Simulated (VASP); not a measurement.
# C (P6_3/mmc) in VASP: further runs

C is run at these levels: revPBE; tasks: single point.

Everything below comes from runs of VASP 6.6.1. Logs are shortened: lines on timing, memory, paths and dates and some standing lists are left out, and cuts for length are marked.

**1. The cell of the first run**

The structure is hexagonal, space group P6_3/mmc (No. 194). The conventional cell has a = 2.570 Å, b = 2.570 Å, c = 10.589 Å, α = 90.00°, β = 90.00°, γ = 120.00°. C (site symmetry -6m2) has 3 C at 1.48 Å within 2.0 Å. C (site symmetry -6m2) has 3 C at 1.48 Å within 2.0 Å.

**2. Single point, revPBE (15.14 Å³/atom)**

Input file INCAR:

```
SYSTEM = C
ALGO = Normal
EDIFF = 1E-6
ENCUT = 600
GGA = RE
GGA_COMPAT = .False.
ISIF = 2
ISMEAR = -1
LASPH = .True.
LCHARG = .False.
LREAL = .False.
LWAVE = .False.
NBANDS = 16
NELM = 120
PREC = Accurate
SIGMA = 0.05
```

Input file KPOINTS:

```
k-points
0
Gamma
  14 14 3
  0 0 0
```

Input file POSCAR:

```
C
1.0
    2.5698789130      0.0000000000      0.0000000000
   -1.2849394565      2.2255804233      0.0000000000
    0.0000000000      0.0000000000     10.5892816833
C
4
Direct
    0.0000000000      0.0000000000      0.2500000000
    1.0000000000      1.0000000000      0.7500000000
    0.3333333333      0.6666666667      0.2500000000
    0.6666666667      0.3333333333      0.7500000000
```

Potentials or basis: VASP PAW PBE potentials, release 64 (C).

Run with:

```bash
cat potpaw_PBE.64/C/POTCAR > POTCAR
mpirun -np 1 vasp_std > vasp.out
```

OUTCAR:

```text
SYSTEM = C
   EDIFF = 1E-6
   ENCUT = 600
   GGA = RE
   ISIF = 2
   ISMEAR = -1
   LASPH = .True.
   LREAL = .False.
   NELM = 120
   PREC = Accurate

 ion  position               nearest neighbor table
   1  0.000  0.000  0.250-   3 1.48   3 1.48   3 1.48
   2  0.000  0.000  0.750-   4 1.48   4 1.48   4 1.48
   3  0.333  0.667  0.250-   1 1.48   1 1.48   1 1.48
   4  0.667  0.333  0.750-   2 1.48   2 1.48   2 1.48

  LATTYP: Found a hexagonal cell.
 ALAT       =     2.5698789130
 C/A-ratio  =     4.1205372089

  Lattice vectors:

 A1 = (   2.5698789130,   0.0000000000,   0.0000000000)
 A2 = (  -1.2849394565,   2.2255804233,   0.0000000000)
 A3 = (   0.0000000000,   0.0000000000,  10.5892816833)

Analysis of symmetry for initial positions (statically):
=====================================================================
 Subroutine PRICEL returns:
 Original cell was already a primitive cell.

 Routine SETGRP: Setting up the symmetry group for a
 hexagonal supercell.

 Subroutine GETGRP returns: Found 24 space group operations
 (whereof 12 operations were pure point group operations)
 out of a pool of 24 trial point group operations.

The static configuration has the point symmetry D_3d.
 The point group associated with its full space group is D_6h.

Analysis of symmetry for dynamics (positions and initial velocities):
=====================================================================
 Subroutine PRICEL returns:
 Original cell was already a primitive cell.

 Routine SETGRP: Setting up the symmetry group for a
 hexagonal supercell.

 Subroutine GETGRP returns: Found 24 space group operations
 (whereof 12 operations were pure point group operations)
 out of a pool of 24 trial point group operations.

The dynamic configuration has the point symmetry D_3d.
 The point group associated with its full space group is D_6h.

 Subroutine INISYM returns: Found 24 space group operations
 (whereof 12 operations are pure point group operations),
 and found     1 'primitive' translations

----------------------------------------------------------------------------------------

                                     Primitive cell

  volume of cell :      60.5651

  direct lattice vectors                    reciprocal lattice vectors
     2.569878913  0.000000000  0.000000000     0.389123392  0.224660495  0.000000000
    -1.284939457  2.225580423  0.000000000     0.000000000  0.449320990  0.000000000
     0.000000000  0.000000000 10.589281683     0.000000000  0.000000000  0.094435112

  length of vectors
     2.569878913  2.569878913 10.589281683     0.449320990  0.449320990  0.094435112

  position of ions in fractional coordinates (direct lattice)
     0.000000000  0.000000000  0.250000000
     0.000000000  0.000000000  0.750000000
     0.333333333  0.666666667  0.250000000
     0.666666667  0.333333333  0.750000000

  ion indices of the primitive-cell ions
   primitive index   ion index
                 1           1
                 2           2
                 3           3
                 4           4

----------------------------------------------------------------------------------------

 KPOINTS: k-points

Automatic generation of k-mesh.
 Grid dimensions read from file:
 generate k-points for:   14   14    3

 Generating k-lattice:

  Cartesian coordinates                     Fractional coordinates (reciprocal lattice)
     0.027794528  0.016047178  0.000000000     0.071428571  0.000000000  0.000000000
     0.000000000  0.032094356  0.000000000     0.000000000  0.071428571  0.000000000
     0.000000000  0.000000000  0.031478371     0.000000000  0.000000000  0.333333333

  Length of vectors
     0.032094356  0.032094356  0.031478371

  Shift w.r.t. Gamma in fractional coordinates (k-lattice)
     0.000000000  0.000000000  0.000000000

 Subroutine IBZKPT returns following result:
 ===========================================

 Found     48 irreducible k-points:

 Following reciprocal coordinates:
            Coordinates               Weight
  0.000000  0.000000  0.000000      1.000000
  0.071429  0.000000  0.000000      6.000000
  0.142857  0.000000  0.000000      6.000000
  0.214286  0.000000  0.000000      6.000000
  0.285714  0.000000  0.000000      6.000000
  0.357143  0.000000  0.000000      6.000000
[... 16 lines left out ...]
  0.285714  0.285714  0.000000      6.000000
  0.357143  0.285714  0.000000      6.000000
 [... further k-points ...]
   k-points           NKPTS =     48   k-points in BZ     NKDIM =     48   number of bands    NBANDS=     16
   number of dos      NEDOS =    301   number of ions     NIONS =      4
   total plane-waves  NPLWV =  51840
   dimension x,y,z NGX =    24 NGY =   24 NGZ =   90
   dimension x,y,z NGXF=    48 NGYF=   48 NGZF=  180
   ions per type =               4
   NGX,Y,Z   is equivalent  to a cutoff of  15.53, 15.53, 14.13 a.u.
   NGXF,Y,Z  is equivalent  to a cutoff of  31.05, 31.05, 28.26 a.u.
 SYSTEM =  C
   PREC   = accura    normal or accurate (medium, high low for compatibility)
   ISTART =      0    job   : 0-new  1-cont  2-samecut
   ICHARG =      2    charge: 1-file 2-atom 10-const
   ISPIN  =      1    spin polarized calculation?
   LNONCOLLINEAR =      F non collinear calculations
   LSORBIT =      F    spin-orbit coupling
   LASPH  =      T    aspherical Exc in radial PAW
   ENCUT  =  600.0 eV  44.10 Ry    6.64 a.u.   5.13  5.13 21.15*2*pi/ulx,y,z
   NELM   =    120;   NELMIN=  2; NELMDL= -5     # of ELM steps
   EDIFF  = 0.1E-05   stopping-criterion for ELM
   LREAL  =      F    real-space projection
   EDIFFG = 0.1E-04   stopping-criterion for IOM
   NSW    =      0    number of steps for IOM
   IBRION =     -1    ionic relax: 0-MD 1-quasi-New 2-CG
   NFREE  =      0    steps in history (QN), initial steepest desc. (CG)
   ISIF   =      2    stress and relaxation
   ISYM   =      2    0-nonsym 1-usesym 2-fastsym
   POTIM  = 0.5000    time-step for ionic-motion
   TEBEG  =    0.0;   TEEND  =   0.0 temperature during run
   PSTRESS=    0.0 pullay stress
   NELECT =      16.0000    total number of electrons
   NUPDOWN=      -1.0000    fix difference up-down
   EMIN   =  10.00;   EMAX   =-10.00  energy-range for DOS
   EFERMI =   0.00;   METHOD = LEGACY
   ISMEAR =    -1;   SIGMA  =   0.05  broadening in eV -4-tet -1-fermi 0-gaus
   EFERMI_NEDOS =   21; number of points for ismear=-14 and -15
   IALGO  =     38    algorithm
   IMIX   =      4    mixing-type and parameters
     AMIX     =   0.40;   BMIX     =  1.00
     AMIX_MAG =   1.60;   BMIX_MAG =  1.00
  volume/ion in A,a.u.               =      15.14       102.18
  Fermi-wavevector in a.u.,A,eV,Ry     =   1.050447  1.985056 15.013188  1.103438
  Thomas-Fermi vector in A             =   2.185450
   LORBIT       =      0    0 simple, 1 ext, 2 COOP (PROOUT), +10 PAW based schemes
   GGA     = RE    functional components
   LHFCALC =     F    Hartree Fock is set to
   AEXX    =    0.0000 exact exchange contribution
   IVDW    =     0    specifies the selected vdW correction
   LEPSILON=     F    determine dielectric tensor
   LRPA    =     F    only Hartree local field effects (RPA)
 non-spin polarized calculation
  energy-cutoff  :      600.00
  volume of cell :       60.57
 maximum number of plane-waves:      2046
 NGX is ok and might be reduce to    24

 number of electron      16.0000001 magnetization

 Free energy of the ion-electron system (eV)
  ---------------------------------------------------
  ext. energy  EPLUGINS =         0.00000000
  ---------------------------------------------------
  free energy    TOTEN  =       -35.17734778 eV

  energy without entropy =      -35.17734529  energy(sigma->0) =      -35.17734653

 E-fermi :   0.9311     XC(G=0):  -7.1001

 val. band max:        0.3924241751   @ k =   0.3571   0.2857   0.0000
 cond. band min:       1.4766035670   @ k =   0.3571   0.2857   0.0000
 fundamental gap:      1.0841793920
 Fermi energy:         0.9310972838

 k-point     1 :       0.0000    0.0000    0.0000
  band No.  band energies     occupation
      1     -17.6736      2.00000
      2     -17.6704      2.00000
      3      -5.9218      2.00000
      4      -5.8211      2.00000
      5      -2.1246      2.00000
      6      -2.1246      2.00000
[... 8 lines left out ...]
     15       8.4837      0.00000
     16      10.6989      0.00000

 k-point     2 :       0.0714    0.0000    0.0000
  band No.  band energies     occupation
      1     -17.5615      2.00000
      2     -17.5583      2.00000
      3      -5.7915      2.00000
      4      -5.6918      2.00000
      5      -2.5954      2.00000
      6      -2.5953      2.00000
[... 8 lines left out ...]
     15       8.9401      0.00000
     16      10.6256      0.00000

 k-point     3 :       0.1429    0.0000    0.0000
  band No.  band energies     occupation
      1     -17.2263      2.00000
      2     -17.2232      2.00000
      3      -5.4034      2.00000
      4      -5.3064      2.00000
      5      -3.8143      2.00000
      6      -3.8140      2.00000
[... 8 lines left out ...]
     15       9.6555      0.00000
     16      10.1854      0.00000

 k-point     4 :       0.2143    0.0000    0.0000
  band No.  band energies     occupation
      1     -16.6714      2.00000
      2     -16.6684      2.00000
      3      -5.4336      2.00000
      4      -5.4330      2.00000
      5      -4.7668      2.00000
      6      -4.6747      2.00000
[... 8 lines left out ...]
     15       9.5125      0.00000
     16      11.9719      0.00000

 k-point     5 :       0.2857    0.0000    0.0000
  band No.  band energies     occupation
      1     -15.9033      2.00000
      2     -15.9005      2.00000
      3      -7.1957      2.00000
      4      -7.1947      2.00000
      5      -4.2134      2.00000
      6      -4.2131      2.00000
[... 8 lines left out ...]
     15      10.4652      0.00000
     16      14.0540      0.00000

 k-point     6 :       0.3571    0.0000    0.0000
  band No.  band energies     occupation
      1     -14.9362      2.00000
      2     -14.9336      2.00000
      3      -8.9442      2.00000
      4      -8.9432      2.00000
      5      -4.7136      2.00000
      6      -4.7132      2.00000
[... 8 lines left out ...]
     15      11.6706      0.00000
     16      14.7350      0.00000
[... 267 lines left out ...]
 k-point    21 :       0.2857    0.2143    0.0000
  band No.  band energies     occupation
      1     -13.6926      2.00000
      2     -13.6906      2.00000
      3      -9.5233      2.00000
      4      -9.5224      2.00000
      5      -7.2133      2.00000
      6      -7.2128      2.00000
[... 8 lines left out ...]
     15      12.6890      0.00000
     16      12.9857      0.00000

 k-point    22 :       0.3571    0.2143    0.0000
  band No.  band energies     occupation
      1     -12.5956      2.00000
      2     -12.5942      2.00000
      3     -10.7870      2.00000
      4     -10.7859      2.00000
      5      -7.5541      2.00000
      6      -7.5535      2.00000
[... 8 lines left out ...]
     15      12.3467      0.00000
     16      12.9095      0.00000

 k-point    23 :       0.2857    0.2857    0.0000
  band No.  band energies     occupation
      1     -12.6318      2.00000
      2     -12.6302      2.00000
      3     -10.3000      2.00000
      4     -10.2994      2.00000
      5      -8.1861      2.00000
      6      -8.1856      2.00000
[... 8 lines left out ...]
     15      12.3998      0.00000
     16      12.7621      0.00000

 k-point    24 :       0.3571    0.2857    0.0000
  band No.  band energies     occupation
      1     -11.7765      2.00000
      2     -11.7756      2.00000
      3     -11.0518      2.00000
      4     -11.0518      2.00000
      5      -8.5291      2.00000
      6      -8.5287      2.00000
[... 8 lines left out ...]
     15      12.5693      0.00000
     16      12.9218      0.00000

 [... further k-points ...]

------------------------ aborting loop because EDIFF is reached ----------------------------------------

  FORCE on cell =-STRESS in cart. coord.  units (eV):
  Direction    XX          YY          ZZ          XY          YZ          ZX
  --------------------------------------------------------------------------------------
  -------------------------------------------------------------------------------------
  Total       -9.3076246     -9.3076246     -0.0647872     -0.0000000      0.0000000     -0.0000000
  in kB     -246.2220752   -246.2220752     -1.7138689     -0.0000000      0.0000000     -0.0000000
  external PRESSURE =    -164.7193397 kB  Pullay stress =       0.0000000 kB

 VOLUME and BASIS-vectors are now :
 -----------------------------------------------------------------------------
  energy-cutoff  :      600.00
  volume of cell :       60.57
      direct lattice vectors                 reciprocal lattice vectors
     2.569878913  0.000000000  0.000000000     0.389123392  0.224660495  0.000000000
    -1.284939457  2.225580423  0.000000000     0.000000000  0.449320990  0.000000000
     0.000000000  0.000000000 10.589281683     0.000000000  0.000000000  0.094435112

 POSITION                                       TOTAL-FORCE (eV/Angst)
 -----------------------------------------------------------------------------------
      0.00000      0.00000      2.64732        -0.000000     -0.000000      0.000000
      0.00000      0.00000      7.94196         0.000000      0.000000      0.000000
     -0.00000      1.48372      2.64732         0.000000      0.000000      0.000000
      1.28494      0.74186      7.94196        -0.000000     -0.000000     -0.000000
 -----------------------------------------------------------------------------------
    total drift:                               -0.000000      0.000000     -0.000000

  FREE ENERGIE OF THE ION-ELECTRON SYSTEM (eV)
  ---------------------------------------------------
  free  energy   TOTEN  =       -35.1773477793 eV

  energy  without entropy=      -35.1773452907  energy(sigma->0) =      -35.17734653
```

It took 77 s on 1 thread of Intel Xeon 8481C, shared host; peak memory 0.22 GiB.

Results:

- Free energy: -35.1773 eV
- Pressure: -16.5 GPa

Stress tensor (GPa, compression positive):
```
-24.62   0.00   0.00
  0.00 -24.62   0.00
  0.00   0.00  -0.17
```

Caveat: the stress differs along the axes, from -25 to -0 GPa; this functional lacks dispersion, which binds layers or chains, so the pressure and a relaxed spacing across them are unreliable; the PAW data sets were made with another functional, which shifts forces and pressure a little.

(Part 1 of 2 ends here.)
